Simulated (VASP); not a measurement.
The system is HoAlTe3.

```
Ho Al Te
1.0
     6.34539    0.00000    0.00000
    -3.17270    5.49527    0.00000
     0.00000    0.00000    5.40949
Ho Al Te
1 1 3
Direct
  0.00000 0.00000 0.00000
  0.00000 0.00000 0.50000
  0.50000 0.00000 0.50000
  0.00000 0.50000 0.50000
  0.50000 0.50000 0.50000
```

```yaml
Program: VASP 6.6.1
Task: relaxation of cell and atoms
Functional: PBE
Potentials_or_basis: VASP PAW PBE potentials, release 64 (Ho_3, Al, Te), 4f in core
Cutoff: 500 eV
k_mesh: 6 × 6 × 8
Occupations: gaussian, width 0.1 eV
Spin: no spin polarisation
```

At the start: pressure -0.1 GPa; volume 37.73 Å³/atom.

Question: How do energy, volume and symmetry change on relaxing?

Answer: Over 4 steps the energy falls by 2.7 meV/atom and the volume is 37.75 Å³/atom (+0.1 %); space group P6/mmm (No. 191, to 0.1 Å) before and after.

Step by step:
```
step  energy change (eV)  largest force (eV/Å)  pressure (GPa)  volume (Å³)
   1              0.0000                0.0000           -0.10       188.63
   2             -0.0131                0.0000            0.15       187.93
   3             -0.0134                0.0000            0.12       188.01
   4             -0.0136                0.0000            0.00       188.73
```

Final structure:
```
Ho Al Te
1.0
     6.30635    0.00000    0.00000
    -3.15318    5.46146    0.00000
     0.00000    0.00000    5.47980
Ho Al Te
1 1 3
Direct
  0.00000 0.00000 0.00000
  0.00000 0.00000 0.50000
  0.50000 0.00000 0.50000
  0.00000 0.50000 0.50000
  0.50000 0.50000 0.50000
```

The PBE cell relaxation behind this (5 atoms in its input) took 3.6 min on one MPI rank of Intel Xeon 6975P-C (Granite Rapids). Launch command: `mpirun -np 1 vasp_std > vasp.out`. The host was shared, so the time is rough.
